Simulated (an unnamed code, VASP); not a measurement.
## Ti: VASP beside the unnamed code

The input POSCAR:

```
Ti
1.0
   -1.6410000000      1.4563875000      1.6410000000
    1.6410000000     -1.4563875000      1.6410000000
    1.6410000000      1.4563875000     -1.6410000000
Ti
1
Direct
    0.0000000000      0.0000000000      0.0000000000
```

The input INCAR.step1:

```
SYSTEM = Ti
ALGO = Normal
EDIFF = 1E-4
ENCUT = 520
GGA = PE
ISMEAR = 0
LASPH = .True.
LCHARG = .False.
LREAL = .False.
LWAVE = .True.
NBANDS = 12
NELM = 100
PREC = Accurate
SIGMA = 0.15
```

INCAR.step2

```
SYSTEM = Ti
ALGO = Normal
EDIFF = 1E-7
ENCUT = 520
ISIF = 2
ISMEAR = 0
ISTART = 1
LASPH = .True.
LCHARG = .True.
LELF = .True.
LMIXTAU = .True.
LREAL = .False.
LVHAR = .True.
LWAVE = .False.
METAGGA = R2SCAN
NBANDS = 12
NELM = 100
PREC = Accurate
SIGMA = 0.15
```

The input KPOINTS:

```
k-points
0
Gamma
  20 20 20
  0 0 0
```

Input for the unnamed code:

```yaml
crystal:
  lattice:
    - [-1.641, 1.4563875, 1.641]
    - [1.641, -1.4563875, 1.641]
    - [1.641, 1.4563875, -1.641]
  atoms:
    - { symbol: Ti, position: [0.0, 0.0, 0.0] }
basis:
  ecutwfc: 500
kpoints:
  mp_grid: { grid: [20, 20, 20] }
hamiltonian:
  xc: r2scan
scf:
  occupations: { method: gaussian, width: 0.15 }
output:
  forces: true
  stress: true
  eigenvalues: true
```

Change from the starting cell: strain -0.1125 x Voigt [0, 1, 0, 0, 0, 0], atoms carried along.

Alike in both runs: task single point; functional r2SCAN; k mesh 20 × 20 × 20; occupations gaussian, width 0.15 eV; no spin polarisation.

|  | VASP | unnamed code |
| --- | --- | --- |
| version | VASP 6.6.1 | unnamed code |
| potentials or method | VASP PAW PBE potentials, release 64 (Ti_sv) | scalar-relativistic, plane waves, PAW |
| plane-wave cutoff (eV) | 520 | 500 |
| valence electrons in the cell | 12 | 12 |

|  | VASP | unnamed code | unnamed code less VASP |
| --- | --- | --- | --- |
| gap on the k mesh at the Fermi level (eV) | none | none | - |
| pressure (GPa) | 12.4 | 11.9 | -0.55 |
| traceless stress, the component that is largest in VASP (GPa) | -0.58 | -0.58 | +0.002 |

VASP's potentials were made for PBE, not for r2SCAN. A gap of «none» marks a metal or a gap that the smearing closes. The functional is the same, so the differences come from potentials, cutoffs and numerics.

How long it took:

- unnamed code: 9.2 s of wall time on 1 thread of an AMD EPYC 7R43 (Zen 3), started by `dft run input.yaml --threads 1 --pin off --max-ram 2560MiB --backend cpu --events-out ev --progress --plain --runs-dir out`.

Each run was timed once on a host shared with other jobs, which can slow it. A run may also have computed things that aren't shown. The unnamed code was a development build. These times show the scale of the cost.
